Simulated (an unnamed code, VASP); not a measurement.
One calculation of MgZr2N, two programs

INCAR

```
SYSTEM = MgZr2N
  PREC = Accurate
  ENCUT = 600
  EDIFF = 1E-6
  ISMEAR = 0
  SIGMA = 0.1
  LREAL = .False.
  LASPH = .True.
  NELM = 60
  ALGO = Normal
  ISIF = 3
  LWAVE = .False.
  LCHARG = .False.
  GGA = PE
  IBRION = 2
  NSW = 90
  EDIFFG = -0.04
```

File KPOINTS:

```
Automatic mesh
0
Gamma
  6 6 2
  0 0 0
```

The input POSCAR:

```
MgZr2N
1.0
    3.3344551900      0.0000000000      0.0000000000
   -1.6672275900      2.8877229000      0.0000000000
    0.0000000000      0.0000000000      7.8399827700
Mg Zr N
1 2 1
Direct
    0.0000000000      0.0000000000      0.5000000000
    0.0000000000      0.0000000000      0.7650874100
    0.0000000000      0.0000000000      0.2349125900
    0.0000000000      0.0000000000      0.0000000000
```

Input for the unnamed code:

```yaml
crystal:
  lattice:
    - [3.33445519, 0.0, 0.0]
    - [-1.66722759, 2.8877229, 0.0]
    - [0.0, 0.0, 7.83998277]
  atoms:
    - { symbol: Mg, position: [0.0, 0.0, 0.5] }
    - { symbol: Zr, position: [0.0, 0.0, 0.76508741] }
    - { symbol: Zr, position: [0.0, 0.0, 0.23491259] }
    - { symbol: "N", position: [0.0, 0.0, 0.0] }
basis:
  ecutwfc: 420
kpoints:
  mp_grid: { grid: [6, 6, 2] }
hamiltonian:
  xc: pbe
scf:
  occupations: { method: gaussian, width: 0.1 }
  lower_state_search: "off"
output:
  forces: true
  stress: true
  eigenvalues: true
relax:
  adjacent_minimum: "off"
  f_tol: 0.04
  max_steps: 70
  cell: { stress_tol: 0.4 }
```

Alike in both runs: task relaxation of cell and atoms; functional PBE; k mesh 6 × 6 × 2; occupations gaussian, width 0.1 eV; no spin polarisation.

```csv
,VASP,unnamed code
version,VASP 6.6.1,unnamed code
potentials or method,"VASP PAW PBE potentials, release 64 (Mg, Zr_sv, N), cutoff 600 eV","scalar-relativistic, plane waves, PAW"
valence electrons in the cell,31,39
```

```tsv
	VASP	unnamed code	unnamed code less VASP
gap on the k mesh at the Fermi level, each at its own relaxed structure (eV)	none	none	-
relaxed volume (Å³/atom)	23.19	23.34	+0.157
relaxed cell length with the largest relative difference (Å)	10.045	10.091	+0.0455
```

A gap of «none» marks a metal or a gap that the smearing closes. VASP's potentials hold 31 valence electrons a cell and the unnamed code's 39, so a difference there can come from the potentials and not from the codes.

The k mesh is coarse, so the values compare programs but aren't converged. Noted on VASP's run: the volume moved by over 15 %.

How long it took:

- unnamed code: 23 s of wall time on 1 thread of an Arm Neoverse V1, started by `dft run input.yaml --threads 1 --pin off --max-ram 2560MiB --backend cpu --events-out ev --progress --plain --runs-dir out`.

Each time is that of a single run on a shared host, so it is rough. The unnamed code's time covers its whole relaxation, of 12 steps. The unnamed code was a development build. These times show the scale of the cost.
